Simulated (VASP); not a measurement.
# GaSb (F-43m) in VASP: single point with r2SCAN+rVV10

Aim: the single point of GaSb with r2SCAN+rVV10.

Everything below comes from runs of VASP 6.6.1. Logs are shortened: lines on timing, memory, paths and dates and some standing lists are left out, and cuts for length are marked.

## 1. The cell of the first run

The structure is cubic, space group F-43m (No. 216). Conventional cell: a = 6.106 Å, b = 6.106 Å, c = 6.106 Å, α = 90.00°, β = 90.00°, γ = 90.00°. Within 3.5 Å of Ga (site symmetry -43m) lie 4 Sb at 2.64 Å. Within 3.5 Å of Sb (site symmetry -43m) lie 4 Ga at 2.64 Å.

## 2. Single point, r2SCAN+rVV10

The input, POSCAR:

```
GaSb
1.0
    0.0000000000      3.0528181304      3.0528181304
    3.0528181304      0.0000000000      3.0528181304
    3.0528181304      3.0528181304      0.0000000000
Ga Sb
1 1
Direct
    0.0000000000      0.0000000000      0.0000000000
    0.2500000000      0.2500000000      0.2500000000
```

The input, INCAR.step1:

```
SYSTEM = GaSb
ALGO = Normal ; EDIFF = 1E-5
ENCUT = 550 ; GGA = PE
GGA_COMPAT = .FALSE. ; ISMEAR = 0
LASPH = .TRUE. ; LCHARG = .FALSE.
LREAL = .FALSE. ; LWAVE = .TRUE.
NBANDS = 16 ; NELM = 120
PREC = Accurate ; SIGMA = 0.02
```

The input, INCAR.step2:

```
SYSTEM = GaSb
ALGO = Normal ; BPARAM = 11.95
CPARAM = 0.0093 ; EDIFF = 1E-6
ENCUT = 550 ; GGA_COMPAT = .FALSE.
ISIF = 2 ; ISMEAR = 0
ISTART = 1 ; IVDW_NL = 2
LASPH = .TRUE. ; LCHARG = .FALSE.
LMIXTAU = .TRUE. ; LREAL = .FALSE.
LUSE_VDW = .TRUE. ; LWAVE = .FALSE.
METAGGA = R2SCAN ; NBANDS = 16
NELM = 120 ; PREC = Accurate
SIGMA = 0.02
```

The input, KPOINTS:

```
k-points
0
G
  10 10 10
  0 0 0
```

Potentials or basis: VASP PAW PBE potentials, release 64 (Ga_d, Sb).

Launch:

```
> cat potpaw_PBE.64/Ga_d/POTCAR potpaw_PBE.64/Sb/POTCAR > POTCAR
> cp INCAR.step1 INCAR
> mpirun -np 1 vasp_std > vasp.out
> cp INCAR.step2 INCAR
> mpirun -np 1 vasp_std > vasp.out
```

OUTCAR:

```text
SYSTEM = GaSb
   BPARAM = 11.95
   EDIFF = 1E-6
   ENCUT = 550
   ISIF = 2
   ISMEAR = 0
   ISTART = 1
   IVDW_NL = 2
   LASPH = .TRUE.
   LREAL = .FALSE.
   METAGGA = R2SCAN
   NELM = 120
   PREC = Accurate

 ion  position               nearest neighbor table
   1  0.000  0.000  0.000-   2 2.64   2 2.64   2 2.64   2 2.64
   2  0.250  0.250  0.250-   1 2.64   1 2.64   1 2.64   1 2.64

  LATTYP: Found a face centered cubic cell.
 ALAT       =     6.1056362608

  Lattice vectors:

 A1 = (   0.0000000000,   3.0528181304,   3.0528181304)
 A2 = (   3.0528181304,   0.0000000000,   3.0528181304)
 A3 = (   3.0528181304,   3.0528181304,   0.0000000000)

Analysis of symmetry for initial positions (statically):
=====================================================================
 Subroutine PRICEL returns:
 Original cell was already a primitive cell.

 Routine SETGRP: Setting up the symmetry group for a
 face centered cubic supercell.

 Subroutine GETGRP returns: Found 24 space group operations
 (whereof 24 operations were pure point group operations)
 out of a pool of 48 trial point group operations.

The static configuration has the point symmetry T_d .

Analysis of symmetry for dynamics (positions and initial velocities):
=====================================================================
 Subroutine PRICEL returns:
 Original cell was already a primitive cell.

 Routine SETGRP: Setting up the symmetry group for a
 face centered cubic supercell.

 Subroutine GETGRP returns: Found 24 space group operations
 (whereof 24 operations were pure point group operations)
 out of a pool of 48 trial point group operations.

The dynamic configuration has the point symmetry T_d .

 Subroutine INISYM returns: Found 24 space group operations
 (whereof 24 operations are pure point group operations),
 and found     1 'primitive' translations

----------------------------------------------------------------------------------------

                                     Primitive cell

  volume of cell :      56.9027

  direct lattice vectors                    reciprocal lattice vectors
     0.000000000  3.052818130  3.052818130    -0.163783094  0.163783094  0.163783094
     3.052818130  0.000000000  3.052818130     0.163783094 -0.163783094  0.163783094
     3.052818130  3.052818130  0.000000000     0.163783094  0.163783094 -0.163783094

  length of vectors
     4.317336803  4.317336803  4.317336803     0.283680641  0.283680641  0.283680641

  position of ions in fractional coordinates (direct lattice)
     0.000000000  0.000000000  0.000000000
     0.250000000  0.250000000  0.250000000

  ion indices of the primitive-cell ions
   primitive index   ion index
                 1           1
                 2           2

----------------------------------------------------------------------------------------

 KPOINTS: k-points

Automatic generation of k-mesh.
 Grid dimensions read from file:
 generate k-points for:   10   10   10

 Generating k-lattice:

  Cartesian coordinates                     Fractional coordinates (reciprocal lattice)
    -0.016378309  0.016378309  0.016378309     0.100000000  0.000000000  0.000000000
     0.016378309 -0.016378309  0.016378309     0.000000000  0.100000000  0.000000000
     0.016378309  0.016378309 -0.016378309     0.000000000  0.000000000  0.100000000

  Length of vectors
     0.028368064  0.028368064  0.028368064

  Shift w.r.t. Gamma in fractional coordinates (k-lattice)
     0.000000000  0.000000000  0.000000000

 Subroutine IBZKPT returns following result:
 ===========================================

 Found     47 irreducible k-points:

 Following reciprocal coordinates:
            Coordinates               Weight
  0.000000  0.000000  0.000000      1.000000
  0.100000  0.000000  0.000000      8.000000
  0.200000  0.000000  0.000000      8.000000
  0.300000  0.000000  0.000000      8.000000
  0.400000  0.000000  0.000000      8.000000
  0.500000  0.000000  0.000000      4.000000
[... 16 lines left out ...]
  0.300000  0.300000  0.000000      6.000000
  0.400000  0.300000  0.000000     24.000000
 [... further k-points ...]
   k-points           NKPTS =     47   k-points in BZ     NKDIM =     47   number of bands    NBANDS=     16
   number of dos      NEDOS =    301   number of ions     NIONS =      2
   total plane-waves  NPLWV =  46656
   dimension x,y,z NGX =    36 NGY =   36 NGZ =   36
   dimension x,y,z NGXF=    72 NGYF=   72 NGZF=   72
   ions per type =               1   1
   NGX,Y,Z   is equivalent  to a cutoff of  13.86, 13.86, 13.86 a.u.
   NGXF,Y,Z  is equivalent  to a cutoff of  27.72, 27.72, 27.72 a.u.
 SYSTEM =  GaSb
   PREC   = accura    normal or accurate (medium, high low for compatibility)
   ISTART =      1    job   : 0-new  1-cont  2-samecut
   ICHARG =      0    charge: 1-file 2-atom 10-const
   ISPIN  =      1    spin polarized calculation?
   LNONCOLLINEAR =      F non collinear calculations
   LSORBIT =      F    spin-orbit coupling
   LASPH  =      T    aspherical Exc in radial PAW
   ENCUT  =  550.0 eV  40.42 Ry    6.36 a.u.   8.26  8.26  8.26*2*pi/ulx,y,z
   NELM   =    120;   NELMIN=  2; NELMDL=  0     # of ELM steps
   EDIFF  = 0.1E-05   stopping-criterion for ELM
   LREAL  =      F    real-space projection
   EDIFFG = 0.1E-04   stopping-criterion for IOM
   NSW    =      0    number of steps for IOM
   IBRION =     -1    ionic relax: 0-MD 1-quasi-New 2-CG
   NFREE  =      0    steps in history (QN), initial steepest desc. (CG)
   ISIF   =      2    stress and relaxation
   ISYM   =      2    0-nonsym 1-usesym 2-fastsym
   POTIM  = 0.5000    time-step for ionic-motion
   TEBEG  =    0.0;   TEEND  =   0.0 temperature during run
   PSTRESS=    0.0 pullay stress
   NELECT =      18.0000    total number of electrons
   NUPDOWN=      -1.0000    fix difference up-down
   EMIN   =  10.00;   EMAX   =-10.00  energy-range for DOS
   EFERMI =   0.00;   METHOD = LEGACY
   ISMEAR =     0;   SIGMA  =   0.02  broadening in eV -4-tet -1-fermi 0-gaus
   EFERMI_NEDOS =   21; number of points for ismear=-14 and -15
   IALGO  =     38    algorithm
   IMIX   =      4    mixing-type and parameters
     AMIX     =   0.40;   BMIX     =  1.00
     AMIX_MAG =   1.60;   BMIX_MAG =  1.00
  volume/ion in A,a.u.               =      28.45       192.00
  Fermi-wavevector in a.u.,A,eV,Ry     =   1.115462  2.107917 16.929120  1.244255
  Thomas-Fermi vector in A             =   2.252067
   LORBIT       =      0    0 simple, 1 ext, 2 COOP (PROOUT), +10 PAW based schemes
   METAGGA = R2SCAN    functional components
   LHFCALC =     F    Hartree Fock is set to
   AEXX    =    0.0000 exact exchange contribution
   IVDW_NL    =     2    kernel type
   BPARAM     =11.9500
   IVDW    =     0    specifies the selected vdW correction
   LEPSILON=     F    determine dielectric tensor
   LRPA    =     F    only Hartree local field effects (RPA)
 non-spin polarized calculation
 Gauss-broadening in eV      SIGMA  =   0.02
  energy-cutoff  :      550.00
  volume of cell :       56.90
 maximum number of plane-waves:      1695
 NGX is ok and might be reduce to    36

 number of electron      18.0000007 magnetization

 Free energy of the ion-electron system (eV)
  ---------------------------------------------------
  ext. energy  EPLUGINS =         0.00000000
  ---------------------------------------------------
  free energy    TOTEN  =       -36.98347393 eV

  energy without entropy =      -36.98347393  energy(sigma->0) =      -36.98347393

 E-fermi :   4.8801     XC(G=0):  -9.8100

 val. band max:        4.7373866257   @ k =   0.0000   0.0000   0.0000
 cond. band min:       5.2310740603   @ k =   0.0000   0.0000   0.0000
 fundamental gap:      0.4936874346
 Fermi energy:         4.8800695054

 k-point     1 :       0.0000    0.0000    0.0000
  band No.  band energies     occupation
      1     -10.7582      2.00000
      2     -10.7582      2.00000
      3     -10.7582      2.00000
      4     -10.7001      2.00000
      5     -10.7001      2.00000
      6      -7.2468      2.00000
[... 8 lines left out ...]
     15      13.7503      0.00000
     16      13.7503      0.00000

 k-point     2 :       0.1000    0.0000    0.0000
  band No.  band energies     occupation
      1     -10.7612      2.00000
      2     -10.7568      2.00000
      3     -10.7568      2.00000
      4     -10.7003      2.00000
      5     -10.7003      2.00000
      6      -7.1372      2.00000
[... 8 lines left out ...]
     15      13.1129      0.00000
     16      13.1129      0.00000

 k-point     3 :       0.2000    0.0000    0.0000
  band No.  band energies     occupation
      1     -10.7691      2.00000
      2     -10.7535      2.00000
      3     -10.7535      2.00000
      4     -10.7005      2.00000
      5     -10.7005      2.00000
      6      -6.8179      2.00000
[... 8 lines left out ...]
     15      12.6733      0.00000
     16      12.6733      0.00000

 k-point     4 :       0.3000    0.0000    0.0000
  band No.  band energies     occupation
      1     -10.7787      2.00000
      2     -10.7497      2.00000
      3     -10.7497      2.00000
      4     -10.7005      2.00000
      5     -10.7005      2.00000
      6      -6.3275      2.00000
[... 8 lines left out ...]
     15      13.0036      0.00000
     16      13.0036      0.00000
[... 324 lines left out ...]
 k-point    22 :      -0.2000    0.2000    0.0000
  band No.  band energies     occupation
      1     -10.7824      2.00000
      2     -10.7482      2.00000
      3     -10.7461      2.00000
      4     -10.7022      2.00000
      5     -10.7001      2.00000
      6      -6.1535      2.00000
[... 8 lines left out ...]
     15      14.1304      0.00000
     16      14.6486      0.00000

 k-point    23 :       0.3000    0.3000    0.0000
  band No.  band energies     occupation
      1     -10.7923      2.00000
      2     -10.7403      2.00000
      3     -10.7403      2.00000
      4     -10.7082      2.00000
      5     -10.6970      2.00000
      6      -5.9848      2.00000
[... 8 lines left out ...]
     15      14.9759      0.00000
     16      15.3582      0.00000

 k-point    24 :       0.4000    0.3000    0.0000
  band No.  band energies     occupation
      1     -10.7980      2.00000
      2     -10.7374      2.00000
      3     -10.7369      2.00000
      4     -10.7095      2.00000
      5     -10.6967      2.00000
      6      -5.5257      2.00000
[... 8 lines left out ...]
     15      15.6144      0.00000
     16      15.8046      0.00000

 [... further k-points ...]

------------------------ aborting loop because EDIFF is reached ----------------------------------------

  FORCE on cell =-STRESS in cart. coord.  units (eV):
  Direction    XX          YY          ZZ          XY          YZ          ZX
  --------------------------------------------------------------------------------------
  -------------------------------------------------------------------------------------
  Total        0.0501617      0.0501617      0.0501617      0.0000000      0.0000000      0.0000000
  in kB        1.4123742      1.4123742      1.4123742      0.0000000      0.0000000      0.0000000
  external PRESSURE =       1.4123742 kB  Pullay stress =       0.0000000 kB

 VOLUME and BASIS-vectors are now :
 -----------------------------------------------------------------------------
  energy-cutoff  :      550.00
  volume of cell :       56.90
      direct lattice vectors                 reciprocal lattice vectors
     0.000000000  3.052818130  3.052818130    -0.163783094  0.163783094  0.163783094
     3.052818130  0.000000000  3.052818130     0.163783094 -0.163783094  0.163783094
     3.052818130  3.052818130  0.000000000     0.163783094  0.163783094 -0.163783094

 POSITION                                       TOTAL-FORCE (eV/Angst)
 -----------------------------------------------------------------------------------
      0.00000      0.00000      0.00000        -0.000000     -0.000000     -0.000000
      1.52641      1.52641      1.52641         0.000000      0.000000      0.000000
 -----------------------------------------------------------------------------------
    total drift:                                0.000000      0.000000     -0.000000

  FREE ENERGIE OF THE ION-ELECTRON SYSTEM (eV)
  ---------------------------------------------------
  free  energy   TOTEN  =       -36.9834739277 eV

  energy  without entropy=      -36.9834739277  energy(sigma->0) =      -36.98347393
```

It took 6.1 min on 1 thread of Intel Xeon 8481C, shared host; peak memory 0.41 GiB.

Results:

- Free energy: -36.9835 eV
- Pressure: 0.1 GPa
- Band gap on the k mesh: 0.49 eV

Levels at points of the mesh, in eV from the valence-band top:
```
           k point  band 5  band 6  band 7  band 8  band 9  band 10  band 11  band 12  band 13  band 14
(0.00, 0.00, 0.00)  -15.44  -11.98    0.00    0.00    0.00     0.49     2.96     2.96     2.96     6.25
(0.50, 0.00, 0.00)  -15.44  -10.24   -6.63   -1.23   -1.23     0.67     3.99     3.99     6.82     9.95
(0.50, 0.50, 0.00)  -15.43   -9.34   -7.09   -2.73   -2.73     1.07     1.41     9.30     9.30    10.80
```

Caveat: semilocal functionals underestimate gaps, and a narrow one can read as zero; the PAW data sets were made with another functional, which shifts forces and pressure a little; spin-orbit coupling is left out, which moves the levels of the heavy elements.
